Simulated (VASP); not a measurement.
Input of a VASP 6.6.1 run:

INCAR

```
SYSTEM = Zr2CO2
  PREC = Accurate
  ENCUT = 520
  EDIFF = 1E-6
  ISMEAR = 0
  SIGMA = 0.02
  LREAL = .False.
  LASPH = .True.
  NELM = 100
  ALGO = Normal
  ISIF = 2
  LWAVE = .False.
  LCHARG = .False.
  LDIPOL = .True.
  IDIPOL = 3
  DIPOL = 0.5 0.5 0.500
  GGA = PE
  IVDW = 12
  IBRION = 2
  NSW = 60
  EDIFFG = -0.01
  LUSENCCL = .False.
```

File KPOINTS:

```
Automatic mesh
0
Gamma
  12 12 1
  0 0 0
```

Contents of POSCAR:

```
Zr2CO2
1.0
    3.2592604032      0.0000000000      0.0000000000
   -1.6296302016      2.7672571635      0.0000000000
    0.0000000000      0.0000000000     34.0000000000
Zr C O
2 1 2
Direct
    0.3333333333      0.6666666667      0.5434577247
    0.6666666667      0.3333333333      0.4565422753
    0.0000000000      0.0000000000      0.5000000000
    0.0000000000      0.0000000000      0.5751873716
    0.0000000000      0.0000000000      0.4248126284
```

Potentials or basis: VASP PAW PBE potentials, release 64 (Zr_sv, C, O).

Run with:

```bash
$ cat potpaw_PBE.64/Zr_sv/POTCAR potpaw_PBE.64/C/POTCAR potpaw_PBE.64/O/POTCAR > POTCAR
$ mpirun -np 1 vasp_std > vasp.out
```

Problem. Predict the energy gained by relaxing.

Solution. 0.8 meV/atom.

Problem. What does it give for the dispersion energy per atom?

Solution. -0.212 eV.

Forces on the atoms (eV/Å):
```
Zr   0.000 -0.004  0.008
Zr   0.000  0.004 -0.008
C    0.000  0.000  0.000
O    0.000  0.000 -0.005
O    0.000  0.000  0.005
```

Caveat: the cell differs from its parent crystal (strain along x +0.020).

Cost: the PBE+D3(BJ) relaxation behind this (5 atoms in its input) needed 20 min of wall time on one NVIDIA H100 GPU, with one MPI rank of AMD EPYC 7R13 (Zen 3). The host and GPU were shared with other jobs, which can slow a run.
